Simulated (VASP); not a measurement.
Input of a VASP 6.6.1 run:

Contents of INCAR:

```
  PREC = Accurate
  ENCUT = 500
  EDIFF = 1E-7
  ISMEAR = -1
  SIGMA = 0.02
  LREAL = F
  LASPH = T
  NELM = 120
  ALGO = Normal
  ISIF = 3
  LWAVE = F
  LCHARG = F
  LDIPOL = T
  IDIPOL = 3
  DIPOL = 0.5 0.5 0.299
  GGA = CA
  IBRION = 2
  NSW = 80
  EDIFFG = -0.005
  GGA_COMPAT = F
  NELMIN = 4
  NELMDL = -8
  LATTICE_CONSTRAINTS = .TRUE. .TRUE. .FALSE.
```

KPOINTS

```
regular mesh
0
Gamma
  12 12 1
```

Contents of POSCAR:

```
SnTeS
1.0
    3.8970911940      0.0000000000      0.0000000000
   -1.9485455970      3.3749799749      0.0000000000
    0.0000000000      0.0000000000     30.1487448496
Sn S Te
1 1 1
Direct
    0.0000000000      0.0000000000      0.3036964753
    0.3333333333      0.6666666667      0.3508359060
    0.6666666667      0.3333333333      0.2410272891
```

Potentials or basis: VASP PAW LDA potentials, release 64 (Sn_d, S, Te).

Command:

```console
$ cat potpaw_LDA.64/Sn_d/POTCAR potpaw_LDA.64/S/POTCAR potpaw_LDA.64/Te/POTCAR > POTCAR
$ mpirun -np 1 vasp_std > vasp.out
```

Question: Predict the space group after relaxing (to 0.1 Å).

Answer: P3m1 (No. 156).

Question: Predict the band gap on the k mesh.

Answer: Zero (bands 13 and 14 overlap by 0.64 eV).

Question: What does it give for the relaxed cell?

Answer: a = 3.798 Å, b = 3.798 Å, c = 30.149 Å, α = 90.00°, β = 90.00°, γ = 120.00°.

Final structure:
```cif
data_structure
_symmetry_space_group_name_H-M 'P 1'
_symmetry_Int_Tables_number 1
_cell_length_a 3.7985
_cell_length_b 3.7985
_cell_length_c 30.1487
_cell_angle_alpha 90.000
_cell_angle_beta 90.000
_cell_angle_gamma 120.000
_cell_volume 376.72
loop_
_atom_site_label
_atom_site_type_symbol
_atom_site_fract_x
_atom_site_fract_y
_atom_site_fract_z
_atom_site_occupancy
Sn1 Sn 0.00000 0.00000 0.30367 1
S1 S 0.33333 0.66667 0.35037 1
Te1 Te 0.66667 0.33333 0.24152 1
```

Caveat: the relaxation moved the vacuum too, so the length across it says nothing of the material; spin-orbit coupling is left out, which moves the levels of the heavy elements.

Timing: the LDA cell relaxation behind this (3 atoms in its input) needed 7.5 min of wall time on one MPI rank of AMD EPYC 9R45 (Zen 5). The host was shared with other jobs.
